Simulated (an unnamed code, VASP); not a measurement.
# Two plane-wave programs on GaP

The input INCAR:

```
SYSTEM = GaP
ALGO     = Normal         ! electronic algorithm
EDIFF    = 1E-6           ! SCF threshold, eV
ENCUT    = 520            ! plane-wave cutoff, eV
GGA      = CA             ! functional
ISIF     = 2              ! what is computed and relaxed
ISMEAR   = 0              ! smearing method
LASPH    = .TRUE.         ! aspherical terms in the spheres
LCHARG   = .TRUE.         ! write CHGCAR
LELF     = .TRUE.         ! ELF
LREAL    = .FALSE.        ! projectors in reciprocal space
LVHAR    = .TRUE.       
LWAVE    = .FALSE.        ! write WAVECAR
NBANDS   = 26             ! bands
NELM     = 60             ! most SCF steps
PREC     = Accurate       ! precision mode
SIGMA    = 0.05           ! smearing width, eV
```

Contents of KPOINTS:

```
k-points
0
G
  9 9 9
  0 0 0
```

The input POSCAR:

```
GaP
1.0
    2.0336984476      1.1741563462      5.6298196225
   -2.0336984476      1.1741563462      5.6298196225
    0.0000000000     -2.3483126923      5.6298196225
Ga P
2 2
Direct
    0.4359784395      0.4359784395      0.4359784395
    0.5640215605      0.5640215605      0.5640215605
    0.0580350955      0.0580350955      0.0580350955
    0.9419649045      0.9419649045      0.9419649045
```

Input for the unnamed code:

```yaml
crystal:
  lattice:
    - [2.0336984476, 1.1741563462, 5.6298196225]
    - [-2.0336984476, 1.1741563462, 5.6298196225]
    - [0.0, -2.3483126923, 5.6298196225]
  atoms:
    - { symbol: Ga, position: [0.4359784395, 0.4359784395, 0.4359784395] }
    - { symbol: Ga, position: [0.5640215605, 0.5640215605, 0.5640215605] }
    - { symbol: P, position: [0.0580350955, 0.0580350955, 0.0580350955] }
    - { symbol: P, position: [0.9419649045, 0.9419649045, 0.9419649045] }
basis:
  ecutwfc: 420
kpoints:
  mp_grid: { grid: [9, 9, 9] }
hamiltonian:
  xc: lda
  pseudopotentials: { kind: paw, paw: { folder: soft_1 } }
scf:
  occupations: { method: gaussian, width: 0.05 }
output:
  forces: true
  stress: true
  eigenvalues: true
```

Alike in both runs: task single point; functional LDA; k mesh 9 × 9 × 9; occupations gaussian, width 0.05 eV; no spin polarisation.

```csv
,VASP,unnamed code
version,VASP 6.6.1,unnamed code
potentials or method,"VASP PAW LDA potentials, release 64 (Ga_d, P)","scalar-relativistic, plane waves, PAW"
plane-wave cutoff (eV),520,420
valence electrons in the cell,36,36
```

|  | VASP | unnamed code | unnamed code less VASP |
| --- | --- | --- | --- |
| gap on the k mesh at the Fermi level (eV) | none | none | - |
| pressure (GPa) | 4.6 | 4.6 | -0.04 |
| traceless stress, the component that is largest in VASP (GPa) | 29.28 | 29.38 | +0.104 |
| rms of the force components (eV/Å) | 1.901 | 1.931 | +0.0295 |

The unnamed code warns that its potentials were made for another functional, while VASP's fit it. LDA's correlation is that of Perdew and Zunger in VASP and of Perdew and Wang (1992) in the unnamed code. Atom by atom the forces differ by 0.047 eV/Å (rms over components). A gap of «none» marks a metal or a gap that the smearing closes.

Cost of the runs:

- unnamed code: 8.5 s of wall time on 1 thread of an Intel Xeon Platinum 8259CL (Skylake/Cascade Lake), started by `dft run input.yaml --threads 1 --pin off --max-ram 2048MiB --backend cpu --events-out ev --progress --plain --runs-dir out`.

Each time is that of a single run on a shared host, so it is rough. A run may also have computed things that aren't shown. The unnamed code was a development build. These times show the scale of the cost.
